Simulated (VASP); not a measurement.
Write the native input for VASP 6.6.1 that does the following.

- Task: single point
- Functional: LDA
- Potentials or basis: VASP PAW LDA potentials, release 64 (Pb_d, Se)
- Cutoff: 500 eV
- k mesh: 12 × 12 × 12
- Occupations: gaussian, width 0.1 eV
- Spin: no spin polarisation
- Dipole correction: no
- Further INCAR settings: ALGO = Normal; EDIFF = 1e-06; NBANDS = 17

The structure of PbSe lies in POSCAR:

```
PbSe
1.0
    0.0000000000      3.0204942961      3.0204942961
    3.0204942961      0.0000000000      3.0204942961
    3.0204942961      3.0204942961      0.0000000000
Pb Se
1 1
Direct
    0.0000000000      0.0000000000      0.0000000000
    0.5000000000      0.5000000000      0.5000000000
```

These files were run (other wordings do the same):

INCAR

```
SYSTEM = PbSe
PREC = Accurate
ENCUT = 500
EDIFF = 1E-6
ISMEAR = 0
SIGMA = 0.1
LREAL = .False.
LASPH = .True.
NELM = 120
ALGO = Normal
ISIF = 2
LWAVE = .False.
LCHARG = .False.
GGA = CA
NBANDS = 17
GGA_COMPAT = .False.
```

KPOINTS

```
Automatic mesh
0
Gamma
  12 12 12
  0 0 0
```

Potentials or basis: VASP PAW LDA potentials, release 64 (Pb_d, Se).

The run is started by

```console
$ cat potpaw_LDA.64/Pb_d/POTCAR potpaw_LDA.64/Se/POTCAR > POTCAR
$ mpirun -np 1 vasp_std > vasp.out
```

It gave:

```json
{"Pressure": "0.1 GPa", "Band gap on the k mesh": "0.02 eV"}
```

Caveat: spin-orbit coupling is left out, which moves the levels of the heavy elements.

It took 75 s on 1 thread of Intel Xeon 8481C, with other jobs on the host, peak memory 0.2 GiB.
